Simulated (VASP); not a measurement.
Ca2Sn2N:

```
Ca Sn N
1.0
     1.80000    1.03923    9.70000
    -1.80000    1.03923    9.70000
     0.00000   -2.07846    9.70000
Ca Sn N
2 2 1
Direct
  0.71000 0.71000 0.71000
  0.29000 0.29000 0.29000
  0.87800 0.87800 0.87800
  0.12200 0.12200 0.12200
  0.00000 0.00000 0.00000
```

| Property | Result |
| --- | --- |
| Program | VASP 6.6.1 |
| Task | relaxation of cell and atoms |
| Functional | PBE |
| Potentials or basis | VASP PAW PBE potentials, release 64 (Ca_sv, Sn_d, N) |
| Cutoff | 600 eV |
| k mesh | 5 × 5 × 5 |
| Occupations | gaussian, width 0.2 eV |
| Spin | no spin polarisation |

At the start: pressure 3.5 GPa; volume 21.77 Å³/atom.

Task: Where does the relaxation end?

Result: Over 8 steps the energy falls by 154.2 meV/atom and the volume is 23.60 Å³/atom (+8.4 %); space group R-3m (No. 166, to 0.1 Å) before and after.

Step by step:
| step | energy change (eV) | largest force (eV/Å) | pressure (GPa) | volume (Å³) |
| --- | --- | --- | --- | --- |
| 1 | 0.0000 | 1.8838 | 3.54 | 108.87 |
| 2 | -0.5485 | 0.9944 | -0.48 | 116.58 |
| 3 | -0.6795 | 0.5082 | -2.33 | 122.81 |
| 4 | -0.6814 | 0.4664 | -2.49 | 123.52 |
| 5 | -0.7586 | 0.4219 | 0.63 | 117.31 |
| 6 | -0.7604 | 0.3543 | 0.17 | 118.09 |
| 7 | -0.7707 | 0.0871 | -0.04 | 118.01 |
| 8 | -0.7709 | 0.0439 | -0.07 | 117.99 |

Final structure:
```yaml
crystal:
  lattice:
    - [1.78505, 1.03060, 10.68969]
    - [-1.78505, 1.03060, 10.68969]
    - [0.00000, -2.06120, 10.68969]
  atoms:
    - { symbol: Ca, position: [0.70597, 0.70597, 0.70597] }
    - { symbol: Ca, position: [0.29403, 0.29403, 0.29403] }
    - { symbol: Sn, position: [0.87068, 0.87068, 0.87068] }
    - { symbol: Sn, position: [0.12932, 0.12932, 0.12932] }
    - { symbol: N, position: [0.00000, 0.00000, 0.00000] }
```

Caveat: the k points lie up to 0.41 Å⁻¹ apart in the final cell, too coarse for converged energies and pressures of a metal; the relaxation stopped at a loose force limit of 0.08 eV/Å, so its end isn't a converged minimum.

Run time: the PBE cell relaxation behind this (5 atoms in its input) took 64 min of wall time on one MPI rank of virtual AMD Turin. Command: `mpirun -np 1 vasp_std > vasp.out`. The host was shared with other jobs, which can slow a run.
